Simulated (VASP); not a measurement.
# LiH12ClO6 in VASP: further runs

Runs on LiH12ClO6. Level: PBE. Tasks: single point.

Program: VASP 6.6.1. These are calculated values, not measurements. Logs are shortened: lines on timing, memory, paths and dates and some standing lists are left out, and cuts for length are marked.

## (1) The cell of the first run

The cell holds a disordered packing, 20 atoms: a = 6.177 Å, b = 7.706 Å, c = 7.192 Å, α = 86.25°, β = 80.20°, γ = 86.20°.

## (2) Single point, PBE

The input, INCAR:

```
SYSTEM = LiH12ClO6
PREC = Accurate ; ENCUT = 650
EDIFF = 1E-6 ; ISMEAR = -1
SIGMA = 0.02 ; LREAL = .FALSE.
LASPH = .TRUE. ; NELM = 120
ALGO = Normal ; ISIF = 2
LWAVE = .FALSE. ; LCHARG = .FALSE.
GGA = PE ; NBANDS = 45
GGA_COMPAT = .FALSE.
```

The input, KPOINTS:

```
Automatic mesh
0
G
  1 1 1
  0 0 0
```

The input, POSCAR:

```
LiH12ClO6
1.0
    6.1470620000      0.2185020000      0.5638920000
    0.2185020000      7.6996930000      0.2356140000
    0.5638920000      0.2356140000      7.1663260000
O H Li Cl
6 12 1 1
Direct
    0.4779602322      0.9868000412      0.4847223171
    0.3592585794      0.6904700367      0.3157451327
    0.5780624778      0.1739409752      1.0954361083
    0.9199155899      0.5772088904      0.5414166845
    0.3409457363      0.4316339560      0.6805780848
   -0.0904522511      0.1306218052      0.4580211638
    0.6106835070      1.0645971308      0.4995176702
    0.4117825526      0.9513851174      0.6169045979
    0.3962972511      0.7742996534      0.3936041023
    0.3584437999      0.5743371835      0.3745928566
    0.5517197663      0.1490310666      1.2331808282
    0.6297588416      0.0608928978      1.0289703271
    0.8181176437      0.6256933501      0.4541026870
    0.9648949517      0.6957980326      0.5765246653
    0.4669605212      0.4176120318      0.7494620614
    0.2150508319      0.4017619396      0.7829219350
    0.0206922311      0.0361349797      0.4382186785
   -0.0870256076      0.2318705736      0.3488037093
    0.3510339308      0.7459627555      1.0721526632
    0.6362178182      0.7578131925      0.8529043285
```

Potentials or basis: VASP PAW PBE potentials, release 64 (O, H, Li_sv, Cl).

The run is started by

```
$ cat potpaw_PBE.64/O/POTCAR potpaw_PBE.64/H/POTCAR potpaw_PBE.64/Li_sv/POTCAR potpaw_PBE.64/Cl/POTCAR > POTCAR
$ mpirun -np 1 vasp_gam > vasp.out
```

OUTCAR:

```text
SYSTEM = LiH12ClO6
   PREC = Accurate
   ENCUT = 650
   EDIFF = 1E-6
   ISMEAR = -1
   LREAL = .FALSE.
   LASPH = .TRUE.
   NELM = 120
   ISIF = 2
   GGA = PE

 ion  position               nearest neighbor table
   1  0.478  0.987  0.485-   8 1.00   7 1.07
   2  0.359  0.690  0.316-   9 0.95  10 0.96  19 1.78
   3  0.578  0.174  0.095-  11 0.98  12 1.03
   4  0.920  0.577  0.541-  13 1.00  14 1.03
   5  0.341  0.432  0.681-  15 0.99  16 1.00
   6  0.910  0.131  0.458-  17 0.97  18 1.07
   7  0.611  0.065  0.500-   1 1.07
   8  0.412  0.951  0.617-   1 1.00
   9  0.396  0.774  0.394-   2 0.95
  10  0.358  0.574  0.375-   2 0.96
  11  0.552  0.149  0.233-   3 0.98
  12  0.630  0.061  0.029-   3 1.03
  13  0.818  0.626  0.454-   4 1.00
  14  0.965  0.696  0.577-   4 1.03
  15  0.467  0.418  0.749-   5 0.99
  16  0.215  0.402  0.783-   5 1.00
  17  0.021  0.036  0.438-   6 0.97
  18  0.913  0.232  0.349-   6 1.07
  19  0.351  0.746  0.072-   2 1.78  20 2.16
  20  0.636  0.758  0.853-  19 2.16

  LATTYP: Found a triclinic cell.
 ALAT       =     7.1923373449
 B/A-ratio  =     1.2022003199
 C/A-ratio  =     1.0714730116
 COS(alpha) =     0.0070151388
 COS(beta)  =     0.0654167473
 COS(gamma) =     0.7102635391

  Lattice vectors:

 A1 = (  -0.5638920000,  -0.2356140000,  -7.1663260000)
 A2 = (   5.5831700000,  -0.0171120000,  -6.6024340000)
 A3 = (  -0.2185020000,  -7.6996930000,  -0.2356140000)

Analysis of symmetry for initial positions (statically):
=====================================================================
 Subroutine PRICEL returns:
 Original cell was already a primitive cell.

 Routine SETGRP: Setting up the symmetry group for a
 triclinic supercell.

 Subroutine GETGRP returns: Found  1 space group operations
 (whereof  1 operations were pure point group operations)
 out of a pool of  2 trial point group operations.

The static configuration has the point symmetry C_1 .

Analysis of symmetry for dynamics (positions and initial velocities):
=====================================================================
 Subroutine PRICEL returns:
 Original cell was already a primitive cell.

 Routine SETGRP: Setting up the symmetry group for a
 triclinic supercell.

 Subroutine GETGRP returns: Found  1 space group operations
 (whereof  1 operations were pure point group operations)
 out of a pool of  2 trial point group operations.

The dynamic configuration has the point symmetry C_1 .

 Subroutine INISYM returns: Found  1 space group operations
 (whereof  1 operations are pure point group operations),
 and found     1 'primitive' translations

----------------------------------------------------------------------------------------

                                     Primitive cell

  volume of cell :     336.1121

  direct lattice vectors                    reciprocal lattice vectors
     6.147062000  0.218502000  0.563892000     0.164001825 -0.004263446 -0.012764531
     0.218502000  7.699693000  0.235614000    -0.004263446  0.130116938 -0.003942501
     0.563892000  0.235614000  7.166326000    -0.012764531 -0.003942501  0.140675532

  length of vectors
     6.176737694  7.706395355  7.192337345     0.164553058  0.130246451  0.141308464

  position of ions in fractional coordinates (direct lattice)
     0.477960232  0.986800041  0.484722317
     0.359258579  0.690470037  0.315745133
     0.578062478  0.173940975  0.095436108
     0.919915590  0.577208890  0.541416684
     0.340945736  0.431633956  0.680578085
     0.909547749  0.130621805  0.458021164
[... 12 lines left out ...]
     0.351033931  0.745962756  0.072152663
     0.636217818  0.757813193  0.852904329

  ion indices of the primitive-cell ions
   primitive index   ion index
                 1           1
                 2           2
                 3           3
                 4           4
                 5           5
                 6           6
[... 12 lines left out ...]
                19          19
                20          20

----------------------------------------------------------------------------------------

 KPOINTS: Automatic mesh

Automatic generation of k-mesh.
 Grid dimensions read from file:
 generate k-points for:    1    1    1

 Generating k-lattice:

  Cartesian coordinates                     Fractional coordinates (reciprocal lattice)
     0.164001825 -0.004263446 -0.012764531     1.000000000 -0.000000000  0.000000000
    -0.004263446  0.130116938 -0.003942501    -0.000000000  1.000000000  0.000000000
    -0.012764531 -0.003942501  0.140675532    -0.000000000 -0.000000000  1.000000000

  Length of vectors
     0.164553058  0.130246451  0.141308464

  Shift w.r.t. Gamma in fractional coordinates (k-lattice)
     0.000000000  0.000000000  0.000000000

 Subroutine IBZKPT returns following result:
 ===========================================

 Found      1 irreducible k-points:

 Following reciprocal coordinates:
            Coordinates               Weight
  0.000000  0.000000  0.000000      1.000000
   k-points           NKPTS =      1   k-points in BZ     NKDIM =      1   number of bands    NBANDS=     45
   number of dos      NEDOS =    301   number of ions     NIONS =     20
   total plane-waves  NPLWV = 207360
   dimension x,y,z NGX =    54 NGY =   64 NGZ =   60
   dimension x,y,z NGXF=   108 NGYF=  128 NGZF=  120
   ions per type =               6  12   1   1
   NGX,Y,Z   is equivalent  to a cutoff of  14.53, 13.81, 13.87 a.u.
   NGXF,Y,Z  is equivalent  to a cutoff of  29.07, 27.61, 27.74 a.u.
 SYSTEM =  LiH12ClO6
   PREC   = accura    normal or accurate (medium, high low for compatibility)
   ISTART =      0    job   : 0-new  1-cont  2-samecut
   ICHARG =      2    charge: 1-file 2-atom 10-const
   ISPIN  =      1    spin polarized calculation?
   LNONCOLLINEAR =      F non collinear calculations
   LSORBIT =      F    spin-orbit coupling
   LASPH  =      T    aspherical Exc in radial PAW
   ENCUT  =  650.0 eV  47.77 Ry    6.91 a.u.  12.84 16.02 14.95*2*pi/ulx,y,z
   NELM   =    120;   NELMIN=  2; NELMDL= -5     # of ELM steps
   EDIFF  = 0.1E-05   stopping-criterion for ELM
   LREAL  =      F    real-space projection
   EDIFFG = 0.1E-04   stopping-criterion for IOM
   NSW    =      0    number of steps for IOM
   IBRION =     -1    ionic relax: 0-MD 1-quasi-New 2-CG
   NFREE  =      0    steps in history (QN), initial steepest desc. (CG)
   ISIF   =      2    stress and relaxation
   ISYM   =      2    0-nonsym 1-usesym 2-fastsym
   POTIM  = 0.5000    time-step for ionic-motion
   TEBEG  =    0.0;   TEEND  =   0.0 temperature during run
   PSTRESS=    0.0 pullay stress
   NELECT =      58.0000    total number of electrons
   NUPDOWN=      -1.0000    fix difference up-down
   EMIN   =  10.00;   EMAX   =-10.00  energy-range for DOS
   EFERMI =   0.00;   METHOD = LEGACY
   ISMEAR =    -1;   SIGMA  =   0.02  broadening in eV -4-tet -1-fermi 0-gaus
   EFERMI_NEDOS =   21; number of points for ismear=-14 and -15
   IALGO  =     38    algorithm
   IMIX   =      4    mixing-type and parameters
     AMIX     =   0.40;   BMIX     =  1.00
     AMIX_MAG =   1.60;   BMIX_MAG =  1.00
  volume/ion in A,a.u.               =      16.81       113.41
  Fermi-wavevector in a.u.,A,eV,Ry     =   0.911429  1.722351 11.302395  0.830703
  Thomas-Fermi vector in A             =   2.035707
   LORBIT       =      0    0 simple, 1 ext, 2 COOP (PROOUT), +10 PAW based schemes
   GGA     = PE    functional components
   LHFCALC =     F    Hartree Fock is set to
   AEXX    =    0.0000 exact exchange contribution
   IVDW    =     0    specifies the selected vdW correction
   LEPSILON=     F    determine dielectric tensor
   LRPA    =     F    only Hartree local field effects (RPA)
 non-spin polarized calculation
  energy-cutoff  :      650.00
  volume of cell :      336.11
 maximum number of plane-waves:      6306
 NGX is ok and might be reduce to    50

 number of electron      58.0000011 magnetization

 Free energy of the ion-electron system (eV)
  ---------------------------------------------------
  ext. energy  EPLUGINS =         0.00000000
  ---------------------------------------------------
  free energy    TOTEN  =       -92.36254356 eV

  energy without entropy =      -92.36254356  energy(sigma->0) =      -92.36254356

 E-fermi :  -2.8742     XC(G=0):  -5.5102

 val. band max:       -3.4481670661   @ k =   0.0000   0.0000   0.0000
 cond. band min:      -0.3242577171   @ k =   0.0000   0.0000   0.0000
 fundamental gap:      3.1239093490
 Fermi energy:        -2.8741580711

 k-point     1 :       0.0000    0.0000    0.0000
  band No.  band energies     occupation
      1     -47.7986      2.00000
      2     -23.8383      2.00000
      3     -22.8235      2.00000
      4     -22.4373      2.00000
      5     -22.3378      2.00000
      6     -22.1215      2.00000
[... 33 lines left out ...]
     40       4.9476      0.00000
     41       5.4582      0.00000
 [bands above 41 left out]

------------------------ aborting loop because EDIFF is reached ----------------------------------------

  FORCE on cell =-STRESS in cart. coord.  units (eV):
  Direction    XX          YY          ZZ          XY          YZ          ZX
  --------------------------------------------------------------------------------------
  -------------------------------------------------------------------------------------
  Total       -3.5138516     -6.9824721     -2.9437407     -1.0962066      1.7119056     -0.6646707
  in kB      -16.7498094    -33.2840113    -14.0322075     -5.2253920      8.1603023     -3.1683490
  external PRESSURE =     -21.3553427 kB  Pullay stress =       0.0000000 kB

 VOLUME and BASIS-vectors are now :
 -----------------------------------------------------------------------------
  energy-cutoff  :      650.00
  volume of cell :      336.11
      direct lattice vectors                 reciprocal lattice vectors
     6.147062000  0.218502000  0.563892000     0.164001825 -0.004263446 -0.012764531
     0.218502000  7.699693000  0.235614000    -0.004263446  0.130116938 -0.003942501
     0.563892000  0.235614000  7.166326000    -0.012764531 -0.003942501  0.140675532

 POSITION                                       TOTAL-FORCE (eV/Angst)
 -----------------------------------------------------------------------------------
      3.42700      7.81670      3.97570         1.347290      1.217400      1.049928
      2.53730      5.46930      2.62800        -0.701002     -0.864692     -1.531844
      3.64521      1.48809      1.05087         0.411645     -1.167953     -0.701408
      6.08620      4.77290      4.53470         0.109776      2.511435     -0.821214
      2.57390      3.55830      5.17120        -0.343762     -0.389713      1.373074
      5.87786      1.31240      3.82599        -1.378735      2.660413     -1.520242
[... 12 lines left out ...]
      2.36151      5.83739      0.89077         0.251099     -0.016550     -0.389748
      4.55740      6.17490      6.64950        -0.293512      0.553167      0.320787
 -----------------------------------------------------------------------------------
    total drift:                               -0.000873      0.000440      0.001051

  FREE ENERGIE OF THE ION-ELECTRON SYSTEM (eV)
  ---------------------------------------------------
  free  energy   TOTEN  =       -92.3625435570 eV

  energy  without entropy=      -92.3625435570  energy(sigma->0) =      -92.36254356
```

Run time: 46 s. Hardware: 1 thread of Intel Xeon (Emerald Rapids), shared host; peak memory 0.48 GiB.

Results:

* Free energy: -92.3625 eV
* Pressure: -2.1 GPa
* Largest force: 3.747 eV/Å

Forces in eV/Å, atoms in the order of the input:
```
O    1.347  1.217  1.050
O   -0.701 -0.865 -1.532
O    0.412 -1.168 -0.701
O    0.110  2.511 -0.821
O   -0.344 -0.390  1.373
O   -1.379  2.660 -1.520
H   -1.785 -1.991 -0.313
H    0.741  0.384 -0.617
H    0.925  1.136  1.357
H   -0.126 -0.152  0.784
H   -0.047 -0.468 -0.684
H   -0.522  1.479  1.202
H    0.458 -0.670  0.731
H   -0.625 -2.242 -0.179
H   -0.274  0.186 -0.409
H    0.740  0.273 -1.149
H    0.338  0.461 -0.743
H    0.773 -2.902  2.241
Li   0.251 -0.017 -0.390
Cl  -0.294  0.553  0.321
```

Stress tensor (GPa, compression positive):
```
-1.67 -0.52 -0.32
-0.52 -3.33  0.82
-0.32  0.82 -1.40
```

Levels at points of the mesh, in eV from the Fermi level:
```tsv
k point	band 25	band 26	band 27	band 28	band 29	band 30	band 31	band 32	band 33	band 34
(0.00, 0.00, 0.00)	-1.76	-1.58	-1.06	-0.82	-0.57	2.55	5.14	5.17	5.43	5.85
```

Caveat: the k points lie up to 1.03 Å⁻¹ apart, too coarse for converged energies, forces and pressures; the atoms stand as in a frame of molecular dynamics.

## (3) Single point, PBE

This run uses another cell than the first one, of 15.69 Å³/atom.

The input, INCAR:

```
PREC     = Accurate       # precision mode
ENCUT    = 650            # plane-wave cutoff, eV
EDIFF    = 1E-6           # SCF threshold, eV
ISMEAR   = -1             # smearing method
SIGMA    = 0.02           # smearing width, eV
LREAL    = False          # projectors in reciprocal space
LASPH    = True           # aspherical terms in the spheres
NELM     = 120            # most SCF steps
ALGO     = Normal         # electronic algorithm
ISIF     = 2              # what is computed and relaxed
LWAVE    = False          # write WAVECAR
LCHARG   = False          # write CHGCAR
GGA      = PE             # functional
NBANDS   = 45             # bands
GGA_COMPAT= False
```

The input, KPOINTS:

```
Automatic mesh
0
Gamma
  1 1 1
```

The input, POSCAR:

```
LiH12ClO6
1.0
    6.4698840000      0.1831630000      0.3187850000
    0.1831630000      7.1624180000     -0.0024220000
    0.3187850000     -0.0024220000      6.7937830000
O H Li Cl
6 12 1 1
Direct
    0.4944128052      0.9104927498      0.4904180524
    0.3289305328      0.6677173785      0.2555217162
    0.5798484185      0.1697657837      1.0488360012
    0.9214976092      0.4919080734      0.5101181162
    0.3255801456      0.4159427502      0.6978022917
    0.0092177437      0.0656040646      0.4013552412
    0.5741523901      1.0346446006      0.4626692874
    0.5784577825      0.8456984446      0.6184249066
    0.3573911391      0.7444353948      0.3791513636
    0.3057319518      0.5542679053      0.3291508835
    0.5171751765      0.2848430456      1.1116078040
    0.5503186664      0.0681832550      1.1374858166
    0.8089729958      0.4763283987      0.4281657526
    0.9286922095      0.3864148931      0.6057130101
    0.4115502595      0.5288519062      0.6767930076
    0.4548415405      0.3269935704      0.6914844525
    0.0997519157      0.0351900791      0.5024425737
   -0.0156425266      0.2041405990      0.4439177747
    0.2348145659      0.7209300490      0.9957472488
    0.5710860801      0.7001416225      0.8293968275
```

Potentials or basis: VASP PAW PBE potentials, release 64 (O, H, Li_sv, Cl).

The run is started by

```
$ cat potpaw_PBE.64/O/POTCAR potpaw_PBE.64/H/POTCAR potpaw_PBE.64/Li_sv/POTCAR potpaw_PBE.64/Cl/POTCAR > POTCAR
$ mpirun -np 1 vasp_gam > vasp.out
```

Run time: 40 s. Hardware: 1 thread of Intel Xeon (Emerald Rapids), shared host; peak memory 0.44 GiB.

Results (log left out):

```yaml
Free_energy: -91.8459 eV
Pressure: -1.8 GPa
Largest_force: 3.769 eV/Å
```

Forces in eV/Å, atoms in the order of the input:
```
O    2.791  2.000  1.555
O    0.089  0.669  1.862
O    0.160  0.863 -0.402
O    0.618 -0.852  0.426
O    2.129 -0.874 -0.827
O   -0.540  2.627  0.708
H   -1.483 -2.767  0.305
H   -1.763  0.882 -2.008
H    0.140  0.311 -2.045
H   -0.596 -0.918 -0.183
H    0.060 -0.430 -0.109
H   -0.192 -0.429  0.413
H   -0.204 -0.127  0.217
H   -0.376  1.125 -0.566
H   -0.731 -0.072  0.487
H   -1.869  0.431  0.427
H    0.716 -0.880  0.302
H    0.060 -1.781 -1.348
Li   0.631 -0.135  0.312
Cl   0.358  0.357  0.473
```

Stress tensor (GPa, compression positive):
```
-1.84  0.25 -0.39
 0.25 -1.73 -0.08
-0.39 -0.08 -1.69
```

Levels at points of the mesh, in eV from the Fermi level:
```
           k point  band 27  band 28  band 29  band 30  band 31  band 32
(0.00, 0.00, 0.00)    -0.79    -0.75    -0.60     3.03     5.45     5.93
```

Caveat: the k points lie up to 0.98 Å⁻¹ apart, too coarse for converged energies, forces and pressures; the atoms stand as in a frame of molecular dynamics.

## (4) Single point, PBE

This run uses another cell than the first one, of 14.56 Å³/atom.

The input, INCAR:

```
SYSTEM = LiH12ClO6
ALGO = Normal
EDIFF = 1E-6
ENCUT = 650
GGA = PE
GGA_COMPAT = .FALSE.
ISIF = 2
ISMEAR = -1
LASPH = .TRUE.
LCHARG = .TRUE.
LELF = .TRUE.
LREAL = .FALSE.
LVHAR = .TRUE.
LWAVE = .FALSE.
NBANDS = 45
NELM = 120
PREC = Accurate
SIGMA = 0.02
```

The input, KPOINTS:

```
k-points
0
G
  1 1 1
  0 0 0
```

The input, POSCAR:

```
LiH12ClO6
1.0
    6.6282230000      0.0000000000      0.0000000000
    0.0000000000      6.6282230000      0.0000000000
    0.0000000000      0.0000000000      6.6282230000
O H Li Cl
6 12 1 1
Direct
    0.5287389999      0.9783165111      0.4513276032
    0.2403660830      0.7876620928      0.1956029542
    0.7702667819      0.1861735793      0.9304454603
    0.8559760286      0.4262228353      0.5306399619
    0.1581721074      0.1473245544      0.7729975289
    0.0232943279      0.0936902696      0.3653015295
    0.6349514795      1.0613553587      0.5041170160
    0.5736982597      0.8398027646      0.4907801080
    0.3800566155      0.8412209426      0.2285378751
    0.1630753823      0.9070455234      0.2555134310
    0.7715491769      0.1082793986      0.7975591648
    0.7684865159      0.0507074068      0.9976278710
    0.7516343370      0.4948234240      0.6181898225
    0.8805829255      0.5404615988      0.4250762233
    0.2298655311      0.0240335909      0.7994148658
    0.0246370709      0.1600881564      0.8368155386
    0.0907332176      0.1185687325      0.4912779790
    0.0425302528      0.2257467801      0.3248985437
    0.3716984175      0.6362942224      0.9726287121
    0.6582005464      0.7018924982      0.8094326338
```

The run is started by

```
$ cat potpaw_PBE.64/O/POTCAR potpaw_PBE.64/H/POTCAR potpaw_PBE.64/Li_sv/POTCAR potpaw_PBE.64/Cl/POTCAR > POTCAR
$ mpirun -np 1 vasp_gam > vasp.out
```

Wall time 49 s (1 thread of Intel Xeon 8481C, shared host); peak memory 0.42 GiB.

The run converged. Its results:

* Free energy: -92.6822 eV
* Pressure: -0.2 GPa
* Largest force: 3.350 eV/Å

Forces on the atoms (eV/Å):
```
O   -0.323 -1.504 -0.315
O    1.592  0.847  0.038
O    0.386 -2.933 -1.250
O   -0.250  2.305 -1.725
O    0.345  0.919 -0.911
O    0.046 -2.592 -0.095
H    0.586  0.632 -0.128
H   -0.316  0.926  0.222
H   -1.035 -0.285  0.080
H   -0.298 -0.442 -0.370
H   -0.441  1.587  0.567
H   -0.162  1.087  0.838
H    0.771 -0.350 -0.219
H   -0.323 -1.945  1.719
H   -0.204 -0.343  0.436
H    0.316 -0.311  0.450
H    0.423 -0.723  1.963
H   -0.346  2.767 -1.857
Li  -0.237  0.028  0.080
Cl  -0.531  0.330  0.478
```

Stress tensor (GPa, compression positive):
```
-0.43 -0.22  0.99
-0.22 -0.72 -1.08
 0.99 -1.08  0.41
```

Levels at points of the mesh, in eV from the Fermi level:
```
           k point  band 27  band 28  band 29  band 30  band 31  band 32
(0.00, 0.00, 0.00)    -0.91    -0.77    -0.50     3.49     5.77     6.38
```

Caveat: the k points lie up to 0.95 Å⁻¹ apart, too coarse for converged energies, forces and pressures.

(Continued in part 2 of 2.)
